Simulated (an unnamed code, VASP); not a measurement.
## Se: VASP beside the unnamed code

```
CELL_PARAMETERS angstrom
4.47785 0.00000 0.00000
-2.23892 3.87793 0.00000
0.00000 0.00000 4.53799
ATOMIC_POSITIONS crystal
Se 0.33333 0.66667 0.00000
Se 0.66667 0.33333 0.00000
```

Alike in both runs: functional PBE; k mesh 12 × 12 × 12; occupations gaussian, width 0.1 eV; no spin polarisation.

The unnamed code relaxed the structure, and its values are those at the end. VASP's run is a single point on that final structure, the one shown.

|  | VASP | unnamed code |
| --- | --- | --- |
| version | VASP 6.6.1 | unnamed code |
| potentials or method | VASP PAW PBE potentials, release 64 (Se) | scalar-relativistic, plane waves, PAW |
| plane-wave cutoff (eV) | 520 | 420 |
| valence electrons in the cell | 12 | 32 |

```csv
,VASP,unnamed code,unnamed code less VASP
gap on the k mesh at the Fermi level (eV),none,none,-
pressure (GPa),0.0,0.0,-0.02
```

A gap of «none» marks a metal or a gap that the smearing closes. The functional is the same, so the differences come from potentials, cutoffs and numerics. VASP's potentials hold 12 valence electrons a cell and the unnamed code's 32, so a difference there can come from the potentials and not from the codes.

How long it took:

|  | VASP | unnamed code |
| --- | --- | --- |
| wall time | not given | 29 s |
| run on | 1 core | 1 thread |
| processor | Intel Xeon 6975P-C (Granite Rapids) | Arm Neoverse V2 |
| launch command | `mpirun -np 1 vasp_std > vasp.out` | `dft run input.yaml --threads 1 --pin off --max-ram 2560MiB --backend cpu --events-out ev --progress --plain --runs-dir out` |

Each time is that of a single run on a host shared with other jobs, which can slow it. The unnamed code's time covers its whole relaxation, of 3 steps. The unnamed code was a development build. These times show the scale of the cost.
